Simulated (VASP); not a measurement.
# MgI2 in VASP: settings compared

The runs below take MgI2 through single point, relaxation of cell and atoms, with HSE06, PBE, PBEsol.

All numbers are computed with VASP 6.6.1; they aren't measurements. Logs are shortened: lines on timing, memory, paths and dates and some standing lists are left out, and cuts for length are marked.

## 1. The cell of the first run

The cell holds a slab with vacuum, 3 atoms: a = 4.189 Å, b = 4.189 Å, c = 30.415 Å, α = 90.00°, β = 90.00°, γ = 120.00°.

## 2. Single point, HSE06

The input, POSCAR:

```
MgI2
1.0
    4.1888055836      0.0000000000      0.0000000000
   -2.0944027918      3.6276120469      0.0000000000
    0.0000000000      0.0000000000     30.4147164568
Mg I
1 2
Direct
    0.0000000000      0.0000000000      0.2959093836
    0.3333333333      0.6666666667      0.3506551177
    0.6666666667      0.3333333333      0.2411636496
```

The input, INCAR.step1:

```
SYSTEM = MgI2
PREC     = Accurate       ! precision mode
ENCUT    = 520            ! plane-wave cutoff, eV
EDIFF    = 1E-5           ! SCF threshold, eV
ISMEAR   = 0              ! smearing method
SIGMA    = 0.01           ! smearing width, eV
LREAL    = .FALSE.        ! projectors in reciprocal space
LASPH    = .TRUE.         ! aspherical terms in the spheres
NELM     = 60             ! most SCF steps
ALGO     = Normal         ! electronic algorithm
ISIF     = 2              ! what is computed and relaxed
LWAVE    = .TRUE.         ! write WAVECAR
LCHARG   = .FALSE.        ! write CHGCAR
LDIPOL   = .TRUE.       
IDIPOL   = 3            
DIPOL    = 0.5 0.5 0.296
GGA      = PE             ! functional
NBANDS   = 15             ! bands
```

The input, INCAR.step2:

```
SYSTEM = MgI2
PREC     = Accurate       ! precision mode
ENCUT    = 520            ! plane-wave cutoff, eV
EDIFF    = 1E-6           ! SCF threshold, eV
ISMEAR   = 0              ! smearing method
SIGMA    = 0.01           ! smearing width, eV
LREAL    = .FALSE.        ! projectors in reciprocal space
LASPH    = .TRUE.         ! aspherical terms in the spheres
NELM     = 60             ! most SCF steps
ALGO     = Normal         ! electronic algorithm
ISIF     = 2              ! what is computed and relaxed
LWAVE    = .FALSE.        ! write WAVECAR
LCHARG   = .FALSE.        ! write CHGCAR
LDIPOL   = .TRUE.       
IDIPOL   = 3            
DIPOL    = 0.5 0.5 0.296
GGA      = PE             ! functional
LHFCALC  = .TRUE.         ! exact exchange
HFSCREEN = 0.2079         ! screening, 1/A
PRECFOCK = Normal       
ISTART   = 1            
NBANDS   = 15             ! bands
```

The input, KPOINTS:

```
regular mesh
0
G
  6 6 1
  0 0 0
```

Potentials or basis: VASP PAW PBE potentials, release 64 (Mg, I).

Run with:

```console
> cat potpaw_PBE.64/Mg/POTCAR potpaw_PBE.64/I/POTCAR > POTCAR
> cp INCAR.step1 INCAR
> mpirun -np 1 vasp_std > vasp.out
> cp INCAR.step2 INCAR
> mpirun -np 1 vasp_std > vasp.out
```

OUTCAR:

```text
SYSTEM = MgI2
   PREC = Accurate
   ENCUT = 520
   EDIFF = 1E-6
   ISMEAR = 0
   LREAL = .FALSE.
   LASPH = .TRUE.
   NELM = 60
   ISIF = 2
   GGA = PE
   LHFCALC = .TRUE.
   HFSCREEN = 0.2079
   PRECFOCK = Normal
   ISTART = 1

 ion  position               nearest neighbor table
   1  0.000  0.000  0.296-   3 2.94   3 2.94   3 2.94   2 2.94   2 2.94   2 2.94
   2  0.333  0.667  0.351-   1 2.94   1 2.94   1 2.94
   3  0.667  0.333  0.241-   1 2.94   1 2.94   1 2.94

  LATTYP: Found a hexagonal cell.
 ALAT       =     4.1888055836
 C/A-ratio  =     7.2609520422

  Lattice vectors:

 A1 = (   4.1888055836,   0.0000000000,   0.0000000000)
 A2 = (  -2.0944027918,   3.6276120469,   0.0000000000)
 A3 = (   0.0000000000,   0.0000000000,  30.4147164568)

Analysis of symmetry for initial positions (statically):
=====================================================================
 Subroutine PRICEL returns:
 Original cell was already a primitive cell.

 Routine SETGRP: Setting up the symmetry group for a
 hexagonal supercell.

 Subroutine GETGRP returns: Found 12 space group operations
 (whereof  6 operations were pure point group operations)
 out of a pool of 24 trial point group operations.

The static configuration has the point symmetry C_3v.
 The point group associated with its full space group is D_3d.

Analysis of symmetry for dynamics (positions and initial velocities):
=====================================================================
 Subroutine PRICEL returns:
 Original cell was already a primitive cell.

 Routine SETGRP: Setting up the symmetry group for a
 hexagonal supercell.

 Subroutine GETGRP returns: Found 12 space group operations
 (whereof  6 operations were pure point group operations)
 out of a pool of 24 trial point group operations.

The dynamic configuration has the point symmetry C_3v.
 The point group associated with its full space group is D_3d.

 Subroutine INISYM returns: Found 12 space group operations
 (whereof  6 operations are pure point group operations),
 and found     1 'primitive' translations

----------------------------------------------------------------------------------------

                                     Primitive cell

  volume of cell :     462.1626

  direct lattice vectors                    reciprocal lattice vectors
     4.188805584  0.000000000  0.000000000     0.238731538  0.137831718  0.000000000
    -2.094402792  3.627612047  0.000000000     0.000000000  0.275663436  0.000000000
     0.000000000  0.000000000 30.414716457     0.000000000  0.000000000  0.032878820

  length of vectors
     4.188805584  4.188805584 30.414716457     0.275663436  0.275663436  0.032878820

  position of ions in fractional coordinates (direct lattice)
     0.000000000  0.000000000  0.295909384
     0.333333333  0.666666667  0.350655118
     0.666666667  0.333333333  0.241163650

  ion indices of the primitive-cell ions
   primitive index   ion index
                 1           1
                 2           2
                 3           3

----------------------------------------------------------------------------------------

 KPOINTS: regular mesh

Automatic generation of k-mesh.
 Grid dimensions read from file:
 generate k-points for:    6    6    1

 Generating k-lattice:

  Cartesian coordinates                     Fractional coordinates (reciprocal lattice)
     0.039788590  0.022971953  0.000000000     0.166666667  0.000000000  0.000000000
     0.000000000  0.045943906  0.000000000     0.000000000  0.166666667  0.000000000
     0.000000000  0.000000000  0.032878820     0.000000000  0.000000000  1.000000000

  Length of vectors
     0.045943906  0.045943906  0.032878820

  Shift w.r.t. Gamma in fractional coordinates (k-lattice)
     0.000000000  0.000000000  0.000000000

 Subroutine IBZKPT returns following result:
 ===========================================

 Found      7 irreducible k-points:

 Following reciprocal coordinates:
            Coordinates               Weight
  0.000000  0.000000  0.000000      1.000000
  0.166667  0.000000  0.000000      6.000000
  0.333333  0.000000  0.000000      6.000000
  0.500000  0.000000  0.000000      3.000000
  0.166667  0.166667  0.000000      6.000000
  0.333333  0.166667  0.000000     12.000000
  0.333333  0.333333  0.000000      2.000000
   k-points           NKPTS =      7   k-points in BZ     NKDIM =     36   number of bands    NBANDS=     15
   number of dos      NEDOS =    301   number of ions     NIONS =      3
   total plane-waves  NPLWV = 245760
   dimension x,y,z NGX =    32 NGY =   32 NGZ =  240
   dimension x,y,z NGXF=    64 NGYF=   64 NGZF=  480
   ions per type =               1   2
   NGX,Y,Z   is equivalent  to a cutoff of  12.70, 12.70, 13.12 a.u.
   NGXF,Y,Z  is equivalent  to a cutoff of  25.40, 25.40, 26.24 a.u.
 SYSTEM =  MgI2
   PREC   = accura    normal or accurate (medium, high low for compatibility)
   ISTART =      1    job   : 0-new  1-cont  2-samecut
   ICHARG =      0    charge: 1-file 2-atom 10-const
   ISPIN  =      1    spin polarized calculation?
   LNONCOLLINEAR =      F non collinear calculations
   LSORBIT =      F    spin-orbit coupling
   LASPH  =      T    aspherical Exc in radial PAW
   ENCUT  =  520.0 eV  38.22 Ry    6.18 a.u.   7.79  7.79 56.55*2*pi/ulx,y,z
   NELM   =     60;   NELMIN=  2; NELMDL=  0     # of ELM steps
   EDIFF  = 0.1E-05   stopping-criterion for ELM
   LREAL  =      F    real-space projection
   EDIFFG = 0.1E-04   stopping-criterion for IOM
   NSW    =      0    number of steps for IOM
   IBRION =     -1    ionic relax: 0-MD 1-quasi-New 2-CG
   NFREE  =      0    steps in history (QN), initial steepest desc. (CG)
   ISIF   =      2    stress and relaxation
   ISYM   =      3    0-nonsym 1-usesym 2-fastsym
   POTIM  = 0.5000    time-step for ionic-motion
   TEBEG  =    0.0;   TEEND  =   0.0 temperature during run
   PSTRESS=    0.0 pullay stress
   NELECT =      16.0000    total number of electrons
   NUPDOWN=      -1.0000    fix difference up-down
   EMIN   =  10.00;   EMAX   =-10.00  energy-range for DOS
   EFERMI =   0.00;   METHOD = LEGACY
   ISMEAR =     0;   SIGMA  =   0.01  broadening in eV -4-tet -1-fermi 0-gaus
   EFERMI_NEDOS =   21; number of points for ismear=-14 and -15
   IALGO  =     38    algorithm
   IMIX   =      1    mixing-type and parameters
     AMIX     =   0.40;   BMIX     =  1.00
     AMIX_MAG =   1.60;   BMIX_MAG =  1.00
  volume/ion in A,a.u.               =     154.05      1039.61
  Fermi-wavevector in a.u.,A,eV,Ry     =   0.533560  1.008282  3.873391  0.284686
  Thomas-Fermi vector in A             =   1.557563
   LORBIT       =      0    0 simple, 1 ext, 2 COOP (PROOUT), +10 PAW based schemes
   GGA     = PE    functional components
   LHFCALC =     T    Hartree Fock is set to
   PRECFOCK=normal    Normal, Fast or Accurate (Low or Medium for compatibility)
   ENCUT4O =  -1.0   cutoff for four orbital integrals eV
   NKREDX  =     1    reduce k-point grid by
   NKREDY  =     1    reduce k-point grid by
   NKREDZ  =     1    reduce k-point grid by
   AEXX    =    0.2500 exact exchange contribution
   HFSCREEN=    0.2079 screening length (either q_TF or 0.3 A-1)
   HFSCREENC=   0.2079 screening length for correlation (either q_TF or 0.3 A-1)
   ENCUTFOCK=  -1.0 apply spherical cutoff to Coloumb kernel
   IVDW    =     0    specifies the selected vdW correction
   LEPSILON=     F    determine dielectric tensor
   LRPA    =     F    only Hartree local field effects (RPA)
 non-spin polarized calculation
 Gauss-broadening in eV      SIGMA  =   0.01
  energy-cutoff  :      520.00
  volume of cell :      462.16
 maximum number of plane-waves:     12510
 NGX is ok and might be reduce to    32
  NGX = 24; NGY = 24; NGZ =180

 number of electron      15.9999999 magnetization

 dipolmoment           0.000000      0.000000     -0.000000 electrons x Angstroem

 Free energy of the ion-electron system (eV)
  ---------------------------------------------------
  ext. energy  EPLUGINS =         0.00000000
  ---------------------------------------------------
  free energy    TOTEN  =        -9.20798039 eV

  energy without entropy =       -9.20798039  energy(sigma->0) =       -9.20798039

 E-fermi :  -5.1671     XC(G=0):  -1.7839

 val. band max:       -5.2200372254   @ k =   0.0000   0.0000   0.0000
 cond. band min:      -0.6145799590   @ k =   0.5000   0.0000   0.0000
 fundamental gap:      4.6054572664
 Fermi energy:        -5.1671434830

 k-point     1 :       0.0000    0.0000    0.0000
  band No.  band energies     occupation
      1     -18.0340      2.00000
      2     -17.4423      2.00000
      3      -8.3367      2.00000
      4      -5.8392      2.00000
      5      -5.5199      2.00000
      6      -5.5199      2.00000
      7      -5.2200      2.00000
      8      -5.2200      2.00000
      9      -0.2081      0.00000
     10       0.6559      0.00000
     11       1.6537      0.00000
     12       1.7294      0.00000
     13       2.0627      0.00000
     14       2.3962      0.00000
     15       2.5576      0.00000
[... 91 lines left out ...]
 k-point     7 :       0.3333    0.3333    0.0000
  band No.  band energies     occupation
      1     -17.1694      2.00000
      2     -17.1694      2.00000
      3      -8.4949      2.00000
      4      -7.7591      2.00000
      5      -7.7591      2.00000
      6      -7.2010      2.00000
      7      -5.9683      2.00000
      8      -5.9683      2.00000
      9       0.2522      0.00000
     10       2.3303      0.00000
     11       2.3303      0.00000
     12       3.7741      0.00000
     13       3.9572      0.00000
     14       4.1757      0.00000
     15       4.1757      0.00000

------------------------ aborting loop because EDIFF is reached ----------------------------------------

 vacuum level on the upper side and lower side of the slab       (xc-potential included)        -0.003        -0.003

  FORCE on cell =-STRESS in cart. coord.  units (eV):
  Direction    XX          YY          ZZ          XY          YZ          ZX
  --------------------------------------------------------------------------------------
  -------------------------------------------------------------------------------------
  Total       -0.2778945     -0.2778945     -0.2706764     -0.0000000      0.0000000      0.0000000
  in kB       -0.9633757     -0.9633757     -0.9383528     -0.0000000      0.0000000      0.0000000
  external PRESSURE =      -0.9550347 kB  Pullay stress =       0.0000000 kB

 VOLUME and BASIS-vectors are now :
 -----------------------------------------------------------------------------
  energy-cutoff  :      520.00
  volume of cell :      462.16
      direct lattice vectors                 reciprocal lattice vectors
     4.188805584  0.000000000  0.000000000     0.238731538  0.137831718  0.000000000
    -2.094402792  3.627612047  0.000000000     0.000000000  0.275663436  0.000000000
     0.000000000  0.000000000 30.414716457     0.000000000  0.000000000  0.032878820

 POSITION                                       TOTAL-FORCE (eV/Angst)
 -----------------------------------------------------------------------------------
      0.00000      0.00000      9.00000         0.000000      0.000000      0.000000
     -0.00000      2.41841     10.66508        -0.000000     -0.000000     -0.078335
      2.09440      1.20920      7.33492        -0.000000      0.000000      0.078335
 -----------------------------------------------------------------------------------
    total drift:                                0.000000      0.000000     -0.000006

  FREE ENERGIE OF THE ION-ELECTRON SYSTEM (eV)
  ---------------------------------------------------
  free  energy   TOTEN  =        -9.2079803907 eV

  energy  without entropy=       -9.2079803907  energy(sigma->0) =       -9.20798039

 vacuum level on the upper side and lower side of the slab         1.909         1.909
```

Wall time 15 min (1 thread of AMD EPYC 7R13 (Zen 3), shared host); peak memory 0.71 GiB.

Results:

```
Free energy            : -9.2080 eV
Largest force          : 0.078 eV/Å
Band gap on the k mesh : 4.61 eV (least direct gap 5.01 eV)
```

Forces in eV/Å, atoms in the order of the input:
```
Mg   0.000  0.000  0.000
I    0.000  0.000 -0.078
I    0.000  0.000  0.078
```

Caveat: the PAW data sets were made with another functional, which shifts forces and pressure a little; spin-orbit coupling is left out, which moves the levels of the heavy elements.

## 3. Relaxation of cell and atoms, PBE

This run uses another cell than the first one.

The input, INCAR:

```
SYSTEM = MgI2
ALGO = Normal ; DIPOL = 0.5 0.5 0.500
EDIFF = 1E-7 ; EDIFFG = -0.005
ENCUT = 500 ; GGA = PE
GGA_COMPAT = .False. ; IBRION = 2
IDIPOL = 3 ; ISIF = 3
ISMEAR = -1 ; LASPH = .True.
LATTICE_CONSTRAINTS = .TRUE. .TRUE. .FALSE. ; LCHARG = .False.
LDIPOL = .True. ; LREAL = .False.
LWAVE = .False. ; NELM = 120
NELMDL = -8 ; NELMIN = 4
NSW = 80 ; PREC = Accurate
SIGMA = 0.02
```

The input, KPOINTS:

```
k-points
0
Gamma
  6 6 1
  0 0 0
```

The input, POSCAR:

```
MgI2
1.0
    4.0697129000      0.0000000000      0.0000000000
   -2.0348564500      3.5244747575      0.0000000000
    0.0000000000      0.0000000000     18.0000000000
Mg I
1 2
Direct
    0.0000000000      0.0000000000      0.5000000000
    0.3333333333      0.6666666667      0.5918710619
    0.6666666667      0.3333333333      0.4081289381
```

Potentials or basis: VASP PAW PBE potentials, release 64 (Mg, I).

Run with:

```console
> cat potpaw_PBE.64/Mg/POTCAR potpaw_PBE.64/I/POTCAR > POTCAR
> mpirun -np 1 vasp_std > vasp.out
```

It took 4.3 min on 1 thread of Intel Xeon Platinum 8259CL at 2.50GHz (Skylake/Cascade Lake), shared host; peak memory 0.36 GiB.

It converged, with:

```yaml
Free_energy: -7.7321 eV
Relaxed_cell: a = 4.202 Å, b = 4.202 Å, c = 18.000 Å, α = 90.00°, β = 90.00°, γ = 120.00°
Space_group_after_relaxing_to_0.1_Å: P-3m1 (No. 164)
Energy_gained_by_relaxing: 20.3 meV/atom
Ionic_steps: 8
Band_gap_on_the_k_mesh: 3.64 eV (least direct gap 3.98 eV)
```

Step by step:
| step | energy change (eV) | largest force (eV/Å) | pressure (GPa) | volume (Å³) |
| --- | --- | --- | --- | --- |
| 1 | 0.0000 | 0.3484 | 0.96 | 258.18 |
| 2 | -0.0599 | 0.0399 | 0.11 | 272.92 |
| 3 | -0.0609 | 0.0056 | -0.01 | 275.43 |
| 4 | -0.0609 | 0.0007 | 0.01 | 275.08 |
| 5 | -0.0609 | 0.0012 | 0.01 | 275.10 |
| 6 | -0.0609 | 0.0026 | 0.01 | 275.16 |
| 7 | -0.0609 | 0.0022 | 0.01 | 275.18 |
| 8 | -0.0609 | 0.0010 | 0.00 | 275.25 |

Final structure:
```
CELL_PARAMETERS angstrom
4.20209 0.00000 0.00000
-2.10104 3.63911 0.00000
0.00000 0.00000 18.00000
ATOMIC_POSITIONS crystal
Mg 0.00000 0.00000 0.50000
I 0.33333 0.66667 0.59291
I 0.66667 0.33333 0.40709
```

Levels at points of the mesh, in eV from the valence-band top:
```csv
k point,band 5,band 6,band 7,band 8,band 9,band 10,band 11,band 12
"(0.00, 0.00, 0.00)",-0.27,-0.27,0.00,0.00,3.98,4.90,6.06,6.16
"(0.50, 0.00, 0.00)",-1.27,-1.12,-0.63,-0.41,3.64,5.50,5.77,6.66
```

Caveat: the relaxation moved the vacuum too, so the length across it says nothing of the material; spin-orbit coupling is left out, which moves the levels of the heavy elements.

## 4. Relaxation of cell and atoms, PBEsol

This run uses another cell than the first one.

The input, INCAR:

```
  ALGO = Normal
  DIPOL = 0.5 0.5 0.296
  EDIFF = 1E-7
  EDIFFG = -0.005
  ENCUT = 500
  GGA = PS
  GGA_COMPAT = False
  IBRION = 2
  IDIPOL = 3
  ISIF = 3
  ISMEAR = -1
  LASPH = True
  LATTICE_CONSTRAINTS = .TRUE. .TRUE. .FALSE.
  LCHARG = False
  LDIPOL = True
  LREAL = False
  LWAVE = False
  NELM = 120
  NELMDL = -8
  NELMIN = 4
  NSW = 80
  PREC = Accurate
  SIGMA = 0.02
```

The input, KPOINTS:

```
k-points
0
Gamma
  6 6 1
```

The input, POSCAR:

```
MgI2
1.0
    4.2065112264      0.0000000000      0.0000000000
   -2.1032556132      3.6429455834      0.0000000000
    0.0000000000      0.0000000000     30.4147164568
Mg I
1 2
Direct
    0.0000000000      0.0000000000      0.2959093836
    0.3333333333      0.6666666667      0.3509081060
    0.6666666667      0.3333333333      0.2409106613
```

Run with:

```console
> cat potpaw_PBE.64/Mg/POTCAR potpaw_PBE.64/I/POTCAR > POTCAR
> mpirun -np 1 vasp_std > vasp.out
```

Wall time 7.2 min (1 thread of Intel Xeon Platinum 8259CL at 2.50GHz (Skylake/Cascade Lake), shared host); peak memory 0.55 GiB.

The run converged. Its results:

```
Free energy                           : -8.3998 eV
Relaxed cell                          : a = 4.130 Å, b = 4.130 Å, c = 30.415 Å, α = 90.00°, β = 90.00°, γ = 120.00°
Space group after relaxing (to 0.1 Å) : P-3m1 (No. 164)
Energy gained by relaxing             : 5.8 meV/atom
Ionic steps                           : 7
Band gap on the k mesh                : 3.61 eV (least direct gap 4.06 eV)
```

Step by step:
```csv
step,energy change (eV),largest force (eV/Å),pressure (GPa),volume (Å³)
1,0.0000,0.1564,-0.26,466.08
2,-0.0167,0.0218,-0.05,453.02
3,-0.0175,0.0138,0.00,449.82
4,-0.0175,0.0175,0.01,449.50
5,-0.0175,0.0124,0.00,449.57
6,-0.0175,0.0024,-0.01,449.72
7,-0.0175,0.0012,0.00,449.36
```

Final structure:
```yaml
crystal:
  lattice:
    - [4.13040, 0.00000, 0.00000]
    - [-2.06520, 3.57703, 0.00000]
    - [0.00000, 0.00000, 30.41472]
  atoms:
    - { symbol: Mg, position: [0.00000, 0.00000, 0.29591] }
    - { symbol: I, position: [0.33333, 0.66667, 0.35071] }
    - { symbol: I, position: [0.66667, 0.33333, 0.24111] }
```

Levels at points of the mesh, in eV from the valence-band top:
```
           k point  band 4  band 5  band 6  band 7  band 8  band 9  band 10  band 11  band 12
(0.00, 0.00, 0.00)   -0.71   -0.29   -0.29    0.00    0.00    4.06     4.82     6.05     6.09
(0.50, 0.00, 0.00)   -2.99   -1.43   -1.21   -0.75   -0.48    3.61     5.38     5.55     6.55
```

Caveat: the relaxation moved the vacuum too, so the length across it says nothing of the material; the PAW data sets were made with another functional, which shifts forces and pressure a little; spin-orbit coupling is left out, which moves the levels of the heavy elements.

## 5. Overview

```csv
task,level,cell,cutoff (eV),smearing,grid for exact exchange (PRECFOCK),share of exact exchange,screening parameter,gap on the mesh (eV),relaxed volume (Å³/atom)
single point,HSE06,"a = 4.189, b = 4.189, c = 30.415 Å, angles 90.0, 90.0, 120.0°, 3 atoms, atomic positions A",520,gaussian 0.01 eV,Normal,0.25,0.2079 1/Å,4.61,-
relaxation of cell and atoms,PBE,"relaxed from a = 4.070, b = 4.070, c = 18.000 Å, angles 90.0, 90.0, 120.0°, 3 atoms, atomic positions B",500,fermi-dirac 0.02 eV,-,-,-,3.64,91.75
relaxation of cell and atoms,PBEsol,"relaxed from a = 4.207, b = 4.207, c = 30.415 Å, angles 90.0, 90.0, 120.0°, 3 atoms, atomic positions C",500,fermi-dirac 0.02 eV,-,-,-,3.61,149.79
```

Alike in all rows: potentials or basis VASP PAW PBE potentials, release 64 (Mg, I); no spin polarisation; k mesh 6 × 6 × 1.

Caveats: spin-orbit coupling is left out, which moves the levels of the heavy elements; the PAW data sets were made with another functional, which shifts forces and pressure a little (at least some runs); the relaxation moved the vacuum too, so the length across it says nothing of the material (at least some runs).

Absolute energies hang on the potentials; compare differences alone.
